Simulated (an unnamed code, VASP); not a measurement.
Mo in VASP and in the unnamed code

```
Mo
1.0
    -1.58059    1.58059    1.58059
     1.58059   -1.58059    1.58059
     1.58059    1.58059   -1.58059
Mo
1
Direct
  0.00000 0.00000 0.00000
```

Alike in both runs: functional PBE; k mesh 24 × 24 × 24; occupations gaussian, width 0.3 eV; no spin polarisation.

The unnamed code relaxed the structure, and its values are those at the end. VASP's run is a single point on that final structure, the one shown.

|  | VASP | unnamed code |
| --- | --- | --- |
| version | VASP 6.6.1 | unnamed code |
| potentials or method | VASP PAW PBE potentials, release 64 (Mo_sv) | scalar-relativistic, plane waves, PAW |
| plane-wave cutoff (eV) | 520 | 420 |
| valence electrons in the cell | 14 | 14 |

```tsv
	VASP	unnamed code	unnamed code less VASP
gap on the k mesh at the Fermi level (eV)	none	none	-
pressure (GPa)	0.5	0.0	-0.55
```

A gap of «none» marks a metal or a gap that the smearing closes.

How long it took:

- unnamed code: 4.2 s of wall time on 4 threads of an Arm Neoverse V2, started by `dft run input.yaml --threads 4 --pin off --max-ram 10240MiB --backend cpu --events-out ev --progress --plain --runs-dir out`.

Each time is that of a single run on a host shared with other jobs, which can slow it. The unnamed code's time covers its whole relaxation, of 4 steps. The unnamed code was a development build.
